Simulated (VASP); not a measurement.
Runs of VASP 6.6.1 on Al. The structure is that of space group I4/mmm (No. 139), or close to it. The cells are those of the table. 

```csv
cell,gap on the mesh (eV),pressure (GPa)
"a = 2.871, b = 2.871, c = 3.091 Å, angles 57.4, 57.4, 65.1°, 1 atom",none,(b)
"a = 2.865, b = 2.865, c = 2.977 Å, angles 58.7, 58.7, 62.6°, 1 atom",none,(a)
"a = 2.925, b = 2.925, c = 3.091 Å, angles 58.1, 58.1, 63.8°, 1 atom",none,-9.5
"a = 2.810, b = 2.810, c = 2.977 Å, angles 58.0, 58.0, 64.0°, 1 atom",none,-2.5
"a = 2.925, b = 2.925, c = 2.748 Å, angles 62.0, 62.0, 56.0°, 1 atom",none,-2.1
```

Alike in all rows: task single point; level r2SCAN; potentials or basis VASP PAW PBE potentials, release 64 (Al); no spin polarisation; k mesh 20 × 20 × 20; cutoff (eV) 520; smearing gaussian 0.15 eV.

**Question.** Fill in the values left out.

**Answer.** (a) -5.9; (b) -7.1.

Caveats: the PAW data sets were made with another functional, which shifts forces and pressure a little; the cell stands under tension (at least some runs); the stress differs along the axes, from -10 to -2 GPa (at least some runs); the stress differs along the axes, from -5 to 2 GPa (at least some runs); the stress differs along the axes, from -8 to 1 GPa (at least some runs).

A gap of «none» marks levels without a gap at the run's occupations.

Run times: 5 timed runs behind this (r2SCAN single point) took 3 to 4.1 min of wall time each (median 3.2 min), on one MPI rank of AMD EPYC 9R45 (Zen 5). Launch command: `mpirun -np 1 vasp_std > vasp.out`. The hosts were shared, so the times are rough.
